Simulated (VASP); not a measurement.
A run of VASP 6.6.1 is set up as follows.

The input INCAR:

```
PREC = Accurate
ENCUT = 600
EDIFF = 1E-6
ISMEAR = 0
SIGMA = 0.1
LREAL = F
LASPH = T
NELM = 120
ALGO = Normal
ISIF = 2
LWAVE = F
LCHARG = F
NBANDS = 11
GGA_COMPAT = F
```

KPOINTS

```
regular mesh
0
Gamma
  6 6 6
```

File POSCAR:

```
MgSe
1.0
    0.0000000000      2.9750000000      2.9750000000
    2.9750000000      0.0000000000      2.9750000000
    2.9750000000      2.9750000000      0.0000000000
Mg Se
1 1
Direct
    0.0000000000      0.0000000000      0.0000000000
    0.2500000000      0.2500000000      0.2500000000
```

Potentials or basis: VASP PAW LDA potentials, release 64 (Mg, Se).

The run is started by

```bash
$ cat potpaw_LDA.64/Mg/POTCAR potpaw_LDA.64/Se/POTCAR > POTCAR
$ mpirun -np 1 vasp_std > vasp.out
```

(1) Predict the band gap on the k mesh.

(2) Predict the pressure.

## Answers

(1) 2.39 eV.

(2) -2.0 GPa.

Cost: the LDA single point behind this (2 atoms in its input) needed 8.3 s of wall time on one MPI rank of Intel Xeon Platinum 8375C (Ice Lake). The host was shared with other jobs, which can slow a run.
